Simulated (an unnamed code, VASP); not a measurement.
# Two plane-wave programs on PtF2

```
CELL_PARAMETERS angstrom
4.09023 0.00000 0.00000
0.00000 4.09023 0.00000
0.00000 0.00000 2.78290
ATOMIC_POSITIONS crystal
Pt 0.00000 0.00000 0.66445
F 0.50000 0.00000 0.66445
F 0.00000 0.50000 0.66445
```

Alike in both runs: functional PBE; k mesh 4 × 4 × 6; occupations gaussian, width 0.1 eV; no spin polarisation.

The unnamed code relaxed the structure, and its values are those at the end. VASP's run is a single point on that final structure, the one shown.

```csv
,VASP,unnamed code
version,VASP 6.6.1,unnamed code
potentials or method,"VASP PAW PBE potentials, release 64 (Pt, F)","scalar-relativistic, plane waves, PAW"
plane-wave cutoff (eV),600,420
valence electrons in the cell,24,32
```

```tsv
	VASP	unnamed code	unnamed code less VASP
gap on the k mesh at the Fermi level (eV)	none	none	-
pressure (GPa)	0.0	0.0	-0.04
```

A gap of «none» marks a metal or a gap that the smearing closes. VASP's potentials hold 24 valence electrons a cell and the unnamed code's 32, so a difference there can come from the potentials and not from the codes.

The k mesh is coarse, so the values compare programs but aren't converged. Spin-orbit coupling is off throughout.

Time and hardware:

|  | unnamed code | VASP |
| --- | --- | --- |
| wall time | 20 s | not given |
| run on | 1 thread | 1 core |
| processor | Intel Xeon Platinum 8259CL (Skylake/Cascade Lake) | Intel Xeon Platinum 8375C (Ice Lake) |
| launch command | `dft run input.yaml --threads 1 --pin off --max-ram 2560MiB --backend cpu --events-out ev --progress --plain --runs-dir out` | `mpirun -np 1 vasp_std > vasp.out` |

Each run was timed once on a host shared with other jobs, which can slow it. The unnamed code's time covers its whole relaxation, of 9 steps. The unnamed code was a development build.
